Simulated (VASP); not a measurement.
# MnCd7Te8 (F-43m) in VASP: single point with PBEsol+U

Aim: the single point of MnCd7Te8 with PBEsol+U.

Everything below comes from runs of VASP 6.6.1. Logs are shortened: lines on timing, memory, paths and dates and some standing lists are left out, and cuts for length are marked.

## Step 1: The cell of the first run

The structure is cubic, space group F-43m (No. 216). Conventional cell: a = 12.960 Å, b = 12.960 Å, c = 12.960 Å, α = 90.00°, β = 90.00°, γ = 90.00°. Within 3.6 Å of Mn (site symmetry -43m) lie 4 Te at 2.75 Å. Within 3.7 Å of Cd (site symmetry 2mm) lie 4 Te at 2.81 to 2.82 Å. Cd (site symmetry -43m) has 4 Te at 2.81 Å within 3.7 Å. Within 3.6 Å of Te (site symmetry 3m) lie 1 Mn at 2.75 Å and 3 Cd at 2.82 Å. Within 3.7 Å of Te (site symmetry 3m) lie 4 Cd at 2.81 Å.

## Step 2: Single point, PBEsol+U

The input, INCAR:

```
SYSTEM = MnCd7Te8
  ALGO = Normal
  EDIFF = 1E-6
  ENCUT = 500
  GGA = PS
  GGA_COMPAT = .False.
  ISIF = 2
  ISMEAR = 0
  LASPH = .True.
  LCHARG = .False.
  LDAU = .True.
  LDAUJ = 0 0 0
  LDAUL = 2 -1 -1
  LDAUPRINT = 1
  LDAUTYPE = 2
  LDAUU = 3.5 0 0
  LMAXMIX = 4
  LREAL = .False.
  LWAVE = .False.
  NBANDS = 86
  NELM = 200
  PREC = Accurate
  SIGMA = 0.05
```

The input, KPOINTS:

```
k-points
0
Gamma
  2 2 2
  0 0 0
```

The input, POSCAR:

```
MnCd7Te8
1.0
    0.0000000000      6.4800000000      6.4800000000
    6.4800000000      0.0000000000      6.4800000000
    6.4800000000      6.4800000000      0.0000000000
Mn Cd Te
1 7 8
Direct
    1.0000000000      0.0000000000      0.0000000000
    0.0008634540      0.0008634540      0.4991365460
    0.0008634540      0.4991365460      0.0008634540
    0.0008634540      0.4991365460      0.4991365460
    0.4991365460      0.0008634540      0.0008634540
    0.4991365460      0.0008634540      0.4991365460
    0.4991365460      0.4991365460      0.0008634540
    0.5000000000      0.5000000000      0.5000000000
    0.1226474810      0.1226474810      0.1226474810
    0.1226474810      0.1226474810      0.6320575569
    0.1226474810      0.6320575569      0.1226474810
    0.1250170477      0.6249943174      0.6249943174
    0.6320575569      0.1226474810      0.1226474810
    0.6249943174      0.1250170477      0.6249943174
    0.6249943174      0.6249943174      0.1250170477
    0.6249943174      0.6249943174      0.6249943174
```

Potentials or basis: VASP PAW PBE potentials, release 64 (Mn_pv, Cd, Te).

Launch:

```sh
> cat potpaw_PBE.64/Mn_pv/POTCAR potpaw_PBE.64/Cd/POTCAR potpaw_PBE.64/Te/POTCAR > POTCAR
> mpirun -np 1 vasp_std > vasp.out
```

OUTCAR:

```text
SYSTEM = MnCd7Te8
   EDIFF = 1E-6
   ENCUT = 500
   GGA = PS
   ISIF = 2
   ISMEAR = 0
   LASPH = .True.
   LREAL = .False.
   NELM = 200
   PREC = Accurate

 ion  position               nearest neighbor table
   1  0.000  0.000  0.000-   9 2.75  10 2.75  11 2.75  13 2.75
   2  0.001  0.001  0.499-  12 2.81  14 2.81  10 2.82   9 2.82
   3  0.001  0.499  0.001-  12 2.81  15 2.81  11 2.82   9 2.82
   4  0.001  0.499  0.499-  12 2.81  16 2.81  10 2.82  11 2.82
   5  0.499  0.001  0.001-  14 2.81  15 2.81  13 2.82   9 2.82
   6  0.499  0.001  0.499-  14 2.81  16 2.81  10 2.82  13 2.82
[... 8 lines left out ...]
  15  0.625  0.625  0.125-   8 2.81   7 2.81   3 2.81   5 2.81
  16  0.625  0.625  0.625-   8 2.81   6 2.81   7 2.81   4 2.81

  LATTYP: Found a face centered cubic cell.
 ALAT       =    12.9600000000

  Lattice vectors:

 A1 = (   0.0000000000,   6.4800000000,   6.4800000000)
 A2 = (   6.4800000000,   0.0000000000,   6.4800000000)
 A3 = (   6.4800000000,   6.4800000000,   0.0000000000)

Analysis of symmetry for initial positions (statically):
=====================================================================
 Subroutine PRICEL returns:
 Original cell was already a primitive cell.

 Routine SETGRP: Setting up the symmetry group for a
 face centered cubic supercell.

 Subroutine GETGRP returns: Found 24 space group operations
 (whereof 24 operations were pure point group operations)
 out of a pool of 48 trial point group operations.

The static configuration has the point symmetry T_d .

Analysis of symmetry for dynamics (positions and initial velocities):
=====================================================================
 Subroutine PRICEL returns:
 Original cell was already a primitive cell.

 Routine SETGRP: Setting up the symmetry group for a
 face centered cubic supercell.

 Subroutine GETGRP returns: Found 24 space group operations
 (whereof 24 operations were pure point group operations)
 out of a pool of 48 trial point group operations.

The dynamic configuration has the point symmetry T_d .

 Subroutine INISYM returns: Found 24 space group operations
 (whereof 24 operations are pure point group operations),
 and found     1 'primitive' translations

----------------------------------------------------------------------------------------

                                     Primitive cell

  volume of cell :     544.1956

  direct lattice vectors                    reciprocal lattice vectors
     0.000000000  6.480000000  6.480000000    -0.077160494  0.077160494  0.077160494
     6.480000000  0.000000000  6.480000000     0.077160494 -0.077160494  0.077160494
     6.480000000  6.480000000  0.000000000     0.077160494  0.077160494 -0.077160494

  length of vectors
     9.164103884  9.164103884  9.164103884     0.133645896  0.133645896  0.133645896

  position of ions in fractional coordinates (direct lattice)
     0.000000000  0.000000000  0.000000000
     0.000863454  0.000863454  0.499136546
     0.000863454  0.499136546  0.000863454
     0.000863454  0.499136546  0.499136546
     0.499136546  0.000863454  0.000863454
     0.499136546  0.000863454  0.499136546
[... 8 lines left out ...]
     0.624994317  0.624994317  0.125017048
     0.624994317  0.624994317  0.624994317

  ion indices of the primitive-cell ions
   primitive index   ion index
                 1           1
                 2           2
                 3           3
                 4           4
                 5           5
                 6           6
[... 8 lines left out ...]
                15          15
                16          16

----------------------------------------------------------------------------------------

 KPOINTS: k-points

Automatic generation of k-mesh.
 Grid dimensions read from file:
 generate k-points for:    2    2    2

 Generating k-lattice:

  Cartesian coordinates                     Fractional coordinates (reciprocal lattice)
    -0.038580247  0.038580247  0.038580247     0.500000000  0.000000000  0.000000000
     0.038580247 -0.038580247  0.038580247     0.000000000  0.500000000  0.000000000
     0.038580247  0.038580247 -0.038580247     0.000000000  0.000000000  0.500000000

  Length of vectors
     0.066822948  0.066822948  0.066822948

  Shift w.r.t. Gamma in fractional coordinates (k-lattice)
     0.000000000  0.000000000  0.000000000

 Subroutine IBZKPT returns following result:
 ===========================================

 Found      3 irreducible k-points:

 Following reciprocal coordinates:
            Coordinates               Weight
  0.000000  0.000000  0.000000      1.000000
  0.500000  0.000000  0.000000      4.000000
  0.500000  0.500000  0.000000      3.000000
   k-points           NKPTS =      3   k-points in BZ     NKDIM =      3   number of bands    NBANDS=     86
   number of dos      NEDOS =    301   number of ions     NIONS =     16
   total plane-waves  NPLWV = 343000
   dimension x,y,z NGX =    70 NGY =   70 NGZ =   70
   dimension x,y,z NGXF=   140 NGYF=  140 NGZF=  140
   ions per type =               1   7   8
   NGX,Y,Z   is equivalent  to a cutoff of  12.70, 12.70, 12.70 a.u.
   NGXF,Y,Z  is equivalent  to a cutoff of  25.40, 25.40, 25.40 a.u.
 SYSTEM =  MnCd7Te8
   PREC   = accura    normal or accurate (medium, high low for compatibility)
   ISTART =      0    job   : 0-new  1-cont  2-samecut
   ICHARG =      2    charge: 1-file 2-atom 10-const
   ISPIN  =      1    spin polarized calculation?
   LNONCOLLINEAR =      F non collinear calculations
   LSORBIT =      F    spin-orbit coupling
   LASPH  =      T    aspherical Exc in radial PAW
   ENCUT  =  500.0 eV  36.75 Ry    6.06 a.u.  16.71 16.71 16.71*2*pi/ulx,y,z
   NELM   =    200;   NELMIN=  2; NELMDL= -5     # of ELM steps
   EDIFF  = 0.1E-05   stopping-criterion for ELM
   LREAL  =      F    real-space projection
   EDIFFG = 0.1E-04   stopping-criterion for IOM
   NSW    =      0    number of steps for IOM
   IBRION =     -1    ionic relax: 0-MD 1-quasi-New 2-CG
   NFREE  =      0    steps in history (QN), initial steepest desc. (CG)
   ISIF   =      2    stress and relaxation
   ISYM   =      2    0-nonsym 1-usesym 2-fastsym
   POTIM  = 0.5000    time-step for ionic-motion
   TEBEG  =    0.0;   TEEND  =   0.0 temperature during run
   PSTRESS=    0.0 pullay stress
   NELECT =     145.0000    total number of electrons
   NUPDOWN=      -1.0000    fix difference up-down
   EMIN   =  10.00;   EMAX   =-10.00  energy-range for DOS
   EFERMI =   0.00;   METHOD = LEGACY
   ISMEAR =     0;   SIGMA  =   0.05  broadening in eV -4-tet -1-fermi 0-gaus
   EFERMI_NEDOS =   21; number of points for ismear=-14 and -15
   IALGO  =     38    algorithm
   IMIX   =      4    mixing-type and parameters
     AMIX     =   0.40;   BMIX     =  1.00
     AMIX_MAG =   1.60;   BMIX_MAG =  1.00
  volume/ion in A,a.u.               =      34.01       229.53
  Fermi-wavevector in a.u.,A,eV,Ry     =   1.053447  1.990725 15.099060  1.109750
  Thomas-Fermi vector in A             =   2.188568
   LORBIT       =      0    0 simple, 1 ext, 2 COOP (PROOUT), +10 PAW based schemes
 LDA+U is selected, type is set to LDAUTYPE =  2
   angular momentum for each species LDAUL =     2   -1   -1
   U (eV)           for each species LDAUU =   3.5  0.0  0.0
   J (eV)           for each species LDAUJ =   0.0  0.0  0.0
   GGA     = PS    functional components
   LHFCALC =     F    Hartree Fock is set to
   AEXX    =    0.0000 exact exchange contribution
   IVDW    =     0    specifies the selected vdW correction
   LEPSILON=     F    determine dielectric tensor
   LRPA    =     F    only Hartree local field effects (RPA)
 non-spin polarized calculation
 Gauss-broadening in eV      SIGMA  =   0.05
  energy-cutoff  :      500.00
  volume of cell :      544.20
 maximum number of plane-waves:     13888
 NGX is ok and might be reduce to    70

atom =   1  type =  1  l = 2

 onsite density matrix

spin component  1

  0.2574 -0.0000 -0.0000 -0.0000  0.0000
 -0.0000  0.2574 -0.0000 -0.0000 -0.0000
 -0.0000 -0.0000  0.8857 -0.0000  0.0000
 -0.0000 -0.0000 -0.0000  0.2574 -0.0000
  0.0000 -0.0000  0.0000 -0.0000  0.8857

spin component  2

  0.2574 -0.0000 -0.0000 -0.0000  0.0000
 -0.0000  0.2574 -0.0000 -0.0000 -0.0000
 -0.0000 -0.0000  0.8857 -0.0000  0.0000
 -0.0000 -0.0000 -0.0000  0.2574 -0.0000
  0.0000 -0.0000  0.0000 -0.0000  0.8857

 occupancies and eigenvectors

  o =  0.2574  v =  1.0000  0.0000  0.0000  0.0000  0.0000  0.0000  0.0000  0.0000  0.0000  0.0000      0.0000  0.0000  0.0000  0.0000  0.0000  0.0000  0.0000  0.0000  0.0000  0.0000
  o =  0.2574  v =  0.0000  0.0000  0.0000  0.0000  0.0000  1.0000  0.0000  0.0000  0.0000  0.0000      0.0000  0.0000  0.0000  0.0000  0.0000  0.0000  0.0000  0.0000  0.0000  0.0000
  o =  0.2574  v =  0.0000 -0.5184  0.0000  0.8551 -0.0000  0.0000  0.0000  0.0000  0.0000  0.0000      0.0000  0.0000  0.0000  0.0000  0.0000  0.0000  0.0000  0.0000  0.0000  0.0000
  o =  0.2574  v =  0.0000  0.0000  0.0000  0.0000  0.0000  0.0000 -0.5184  0.0000  0.8551 -0.0000      0.0000  0.0000  0.0000  0.0000  0.0000  0.0000  0.0000  0.0000  0.0000  0.0000
  o =  0.2574  v =  0.0000 -0.8551  0.0000 -0.5184 -0.0000  0.0000  0.0000  0.0000  0.0000  0.0000      0.0000  0.0000  0.0000  0.0000  0.0000  0.0000  0.0000  0.0000  0.0000  0.0000
  o =  0.2574  v =  0.0000  0.0000  0.0000  0.0000  0.0000  0.0000 -0.8551  0.0000 -0.5184 -0.0000      0.0000  0.0000  0.0000  0.0000  0.0000  0.0000  0.0000  0.0000  0.0000  0.0000
  o =  0.8857  v =  0.0000  0.0000  0.0000  0.0000  0.0000  0.0000  0.0000  1.0000 -0.0000 -0.0051      0.0000  0.0000  0.0000  0.0000  0.0000  0.0000  0.0000  0.0000  0.0000  0.0000
  o =  0.8857  v =  0.0000  0.0000  1.0000 -0.0000 -0.0051  0.0000  0.0000  0.0000  0.0000  0.0000      0.0000  0.0000  0.0000  0.0000  0.0000  0.0000  0.0000  0.0000  0.0000  0.0000
  o =  0.8857  v =  0.0000 -0.0000  0.0051 -0.0000  1.0000  0.0000  0.0000  0.0000  0.0000  0.0000      0.0000  0.0000  0.0000  0.0000  0.0000  0.0000  0.0000  0.0000  0.0000  0.0000
  o =  0.8857  v =  0.0000  0.0000  0.0000  0.0000  0.0000  0.0000 -0.0000  0.0051 -0.0000  1.0000      0.0000  0.0000  0.0000  0.0000  0.0000  0.0000  0.0000  0.0000  0.0000  0.0000

 number of electron     145.0000006 magnetization

 Free energy of the ion-electron system (eV)
  ---------------------------------------------------
  ext. energy  EPLUGINS =         0.00000000
  ---------------------------------------------------
  free energy    TOTEN  =       -45.25068412 eV

  energy without entropy =      -45.22285367  energy(sigma->0) =      -45.23676889

 E-fermi :   3.0850     XC(G=0):  -8.7437

 val. band max:        3.0693283658   @ k =   0.0000   0.0000   0.0000
 cond. band min:       3.0867465744   @ k =   0.5000   0.0000   0.0000
 fundamental gap:      0.0174182086
 Fermi energy:         3.0850058322

 k-point     1 :       0.0000    0.0000    0.0000
  band No.  band energies     occupation
      1     -44.9515      2.00000
      2     -44.9515      2.00000
      3     -44.9514      2.00000
      4      -8.8804      2.00000
      5      -8.4710      2.00000
      6      -8.4561      2.00000
[... 76 lines left out ...]
     83       4.9484      0.00000
     84       4.9484      0.00000

 k-point     2 :       0.5000    0.0000    0.0000
  band No.  band energies     occupation
      1     -44.9515      2.00000
      2     -44.9515      2.00000
      3     -44.9514      2.00000
      4      -8.6899      2.00000
      5      -8.6531      2.00000
      6      -8.4094      2.00000
[... 76 lines left out ...]
     83       5.7939      0.00000
     84       6.6636      0.00000

 k-point     3 :       0.5000    0.5000    0.0000
  band No.  band energies     occupation
      1     -44.9515      2.00000
      2     -44.9515      2.00000
      3     -44.9515      2.00000
      4      -8.6195      2.00000
      5      -8.5938      2.00000
      6      -8.4700      2.00000
[... 76 lines left out ...]
     83       5.8712      0.00000
     84       6.4591      0.00000
 [bands above 84 left out]

------------------------ aborting loop because EDIFF is reached ----------------------------------------

  FORCE on cell =-STRESS in cart. coord.  units (eV):
  Direction    XX          YY          ZZ          XY          YZ          ZX
  --------------------------------------------------------------------------------------
  -------------------------------------------------------------------------------------
  Total       -2.5205739     -2.5205739     -2.5205739      0.0000000     -0.0000000      0.0000000
  in kB       -7.4208732     -7.4208732     -7.4208732      0.0000000     -0.0000000      0.0000000
  external PRESSURE =      -7.4208732 kB  Pullay stress =       0.0000000 kB

 VOLUME and BASIS-vectors are now :
 -----------------------------------------------------------------------------
  energy-cutoff  :      500.00
  volume of cell :      544.20
      direct lattice vectors                 reciprocal lattice vectors
     0.000000000  6.480000000  6.480000000    -0.077160494  0.077160494  0.077160494
     6.480000000  0.000000000  6.480000000     0.077160494 -0.077160494  0.077160494
     6.480000000  6.480000000  0.000000000     0.077160494  0.077160494 -0.077160494

 POSITION                                       TOTAL-FORCE (eV/Angst)
 -----------------------------------------------------------------------------------
      0.00000      0.00000      0.00000        -0.000000     -0.000000     -0.000000
      3.24000      3.24000      0.01119        -0.000000     -0.000000     -0.097527
      3.24000      0.01119      3.24000        -0.000000     -0.097527     -0.000000
      6.46881      3.24000      3.24000         0.097527     -0.000000     -0.000000
      0.01119      3.24000      3.24000        -0.097527     -0.000000     -0.000000
      3.24000      6.46881      3.24000        -0.000000      0.097527     -0.000000
[... 8 lines left out ...]
      4.86007      4.86007      8.09993        -0.008633     -0.008633      0.008633
      8.09993      8.09993      8.09993         0.008633      0.008633      0.008633
 -----------------------------------------------------------------------------------
    total drift:                                0.000001      0.000001      0.000001

  FREE ENERGIE OF THE ION-ELECTRON SYSTEM (eV)
  ---------------------------------------------------
  free  energy   TOTEN  =       -45.2506841168 eV

  energy  without entropy=      -45.2228536685  energy(sigma->0) =      -45.23676889
```

Run time: 5 min. Hardware: 1 thread of Intel Xeon 8481C, shared host; peak memory 0.74 GiB.

What came out:

```yaml
Free_energy: -45.2507 eV
Pressure: -0.7 GPa
Largest_force: 0.956 eV/Å
Band_gap_on_the_k_mesh: zero (an odd number of electrons rules out a gap without spin polarisation)
```

Forces in eV/Å, atoms in the order of the input:
```
Mn   0.000  0.000  0.000
Cd   0.000  0.000 -0.098
Cd   0.000 -0.098  0.000
Cd   0.098  0.000  0.000
Cd  -0.098  0.000  0.000
Cd   0.000  0.098  0.000
Cd   0.000  0.000  0.098
Cd   0.000  0.000  0.000
Te  -0.552 -0.552 -0.552
Te   0.552  0.552 -0.552
Te   0.552 -0.552  0.552
Te   0.009 -0.009 -0.009
Te  -0.552  0.552  0.552
Te  -0.009  0.009 -0.009
Te  -0.009 -0.009  0.009
Te   0.009  0.009  0.009
```

Levels at points of the mesh, in eV from the Fermi level:
```
           k point  band 70  band 71  band 72  band 73  band 74  band 75
(0.00, 0.00, 0.00)    -1.00    -1.00    -1.00    -0.02     0.49     0.49
(0.50, 0.00, 0.00)    -1.47    -1.14    -1.14     0.00     0.43     0.43
(0.50, 0.50, 0.00)    -1.65    -1.57    -1.26     0.00     0.31     0.31
```

Eigenvalues of the final occupation matrices:
| site | spin | trace | eigenvalues |
| --- | --- | --- | --- |
| site 1 d | 1 | 2.54 | 0.26 0.26 0.26 0.89 0.89 |
| site 1 d | 2 | 2.54 | 0.26 0.26 0.26 0.89 0.89 |

Caveat: the k points lie up to 0.42 Å⁻¹ apart, too coarse for converged energies and pressures of a metal; the PAW data sets were made with another functional, which shifts forces and pressure a little; spin-orbit coupling is left out, which moves the levels of the heavy elements; an odd number of electrons without spin polarisation forces a metal; a magnetic or distorted state may lie lower; the run has no spin polarisation; U without spin polarisation on a metal has little footing; the U is typed as a test and isn't derived for this compound. Spin polarisation is off, so any magnetic state and its effect on volume and gap are missing.
